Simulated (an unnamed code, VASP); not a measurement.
**One calculation of Zn2SnN3, two programs**

```
CELL_PARAMETERS angstrom
3.17148 0.00000 0.00000
-1.58574 2.74658 0.00000
0.00000 0.00000 7.70885
ATOMIC_POSITIONS crystal
Zn 0.33333 0.66667 0.64932
Zn 0.66667 0.33333 0.35068
Sn 0.00000 0.00000 0.00000
N 0.33333 0.66667 0.16100
N 0.66667 0.33333 0.83900
N 0.00000 0.00000 0.50000
```

Change from the starting cell: species swapped into the Sn2PbSe3 type (P-3m1, No. 164).

Alike in both runs: functional PBE; k mesh 12 × 12 × 6; occupations gaussian, width 0.1 eV; no spin polarisation.

The unnamed code relaxed the structure, and its values are those at the end. VASP's run is a single point on that final structure, the one shown.

```csv
,VASP,unnamed code
version,VASP 6.6.1,unnamed code
potentials or method,"VASP PAW PBE potentials, release 64 (Zn, Sn_d, N)","scalar-relativistic, plane waves, PAW"
plane-wave cutoff (eV),520,420
valence electrons in the cell,53,53
```

VASP gave:

```
gap on the k mesh at the Fermi level (eV) : none
pressure (GPa)                            : 0.5
rms of the force components (eV/Å)        : 0.006
```

Task: Which values does the unnamed code return?

Result: gap on the k mesh at the Fermi level (eV): none; pressure (GPa): 0.0; rms of the force components (eV/Å): 0.000.

A gap of «none» marks a metal or a gap that the smearing closes. With one functional, cell and mesh, what is left measures potentials, basis and numerics.

How long it took:

|  | unnamed code | VASP |
| --- | --- | --- |
| wall time | 138 s | not given |
| run on | 1 thread | 1 core |
| processor | Intel Xeon at 2.5 GHz (Skylake/Cascade Lake) | Intel Xeon Platinum 8375C (Ice Lake) |
| launch command | `dft run input.yaml --threads 1 --pin off --max-ram 2560MiB --backend cpu --events-out ev --progress --plain --runs-dir out` | `mpirun -np 1 vasp_std > vasp.out` |

Each run was timed once on a shared host, so it is rough. The unnamed code's time covers its whole relaxation, of 6 steps. The unnamed code was a development build.
